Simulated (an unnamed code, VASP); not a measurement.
One calculation of Mo, two programs

Contents of INCAR:

```
SYSTEM = Mo
PREC = Accurate ; ENCUT = 520
EDIFF = 1E-7 ; ISMEAR = -1
SIGMA = 0.1 ; LREAL = .False.
LASPH = .True. ; NELM = 80
ALGO = Normal ; ISIF = 2
LWAVE = .False. ; LCHARG = .True.
GGA = B5 ; ALDAX = 1.0
AGGAX = 1.0 ; AGGAC = 1.0
ALDAC = 0.0 ; LELF = .True.
LVHAR = .True. ; NBANDS = 36
```

The input KPOINTS:

```
Automatic mesh
0
Gamma
  14 14 4
  0 0 0
```

POSCAR

```
Mo
1.0
    2.7668847564      0.0000000000      0.0000000000
   -1.3834423782      2.3961924884      0.0000000000
    0.0000000000      0.0000000000      9.6923818517
Mo
4
Direct
    0.0000000000      0.0000000000      1.0000000000
    1.0000000000      0.0000000000      0.5000000000
    0.3333333333      0.6666666667      0.2500000000
    0.6666666667      0.3333333333      0.7500000000
```

Input for the unnamed code:

```yaml
crystal:
  lattice:
    - [2.7668847564, 0.0, 0.0]
    - [-1.3834423782, 2.3961924884, 0.0]
    - [0.0, 0.0, 9.6923818517]
  atoms:
    - { symbol: Mo, position: [0.0, 0.0, 1.0] }
    - { symbol: Mo, position: [1.0, 0.0, 0.5] }
    - { symbol: Mo, position: [0.3333333333, 0.6666666667, 0.25] }
    - { symbol: Mo, position: [0.6666666667, 0.3333333333, 0.75] }
hamiltonian:
  xc: blyp
  pseudopotentials:
    kind: paw
    paw:
      Mo: "pseudopotentials/Mo.paw"
basis:
  ecutwfc: 420
  fft_grid_basis: typed
kpoints:
  mp_grid: { grid: [14, 14, 4], shift: [0, 0, 0] }
magnetization:
  spin_polarized: false
scf:
  occupations: { method: fermi_dirac, width: 0.1 }
  lower_state_search: "off"
output:
  stress: true
```

Alike in both runs: task single point; functional BLYP; k mesh 14 × 14 × 4; occupations fermi-dirac, width 0.1 eV; no spin polarisation.

|  | VASP | unnamed code |
| --- | --- | --- |
| version | VASP 6.6.1 | unnamed code |
| potentials or method | VASP PAW PBE potentials, release 64 (Mo_sv) | plane waves (420 eV) with PAW, scalar-relativistic |
| plane-wave cutoff (eV) | 520 | 420 |
| valence electrons in the cell | 56 | 56 |

VASP gave:

```
pressure (GPa)                                                : 10.5
traceless stress, the component that is largest in VASP (GPa) : -1.46
```

Problem. Estimate the unnamed code's values.

Solution. Pressure (GPa): 9.6; traceless stress, the component that is largest in VASP (GPa): -1.28.

VASP's potentials were made for PBE, not for BLYP.

Time and hardware:

- unnamed code: 4.3 s of wall time on 2 threads of an Arm Neoverse V1, started by `dft run input.yaml --threads 2 --pin off --max-ram 5120MiB --backend cpu --events-out ev --progress --plain --runs-dir out`.

Each time is that of a single run on a host shared with other jobs, which can slow it. A run may also have computed things that aren't shown. The unnamed code was a development build.
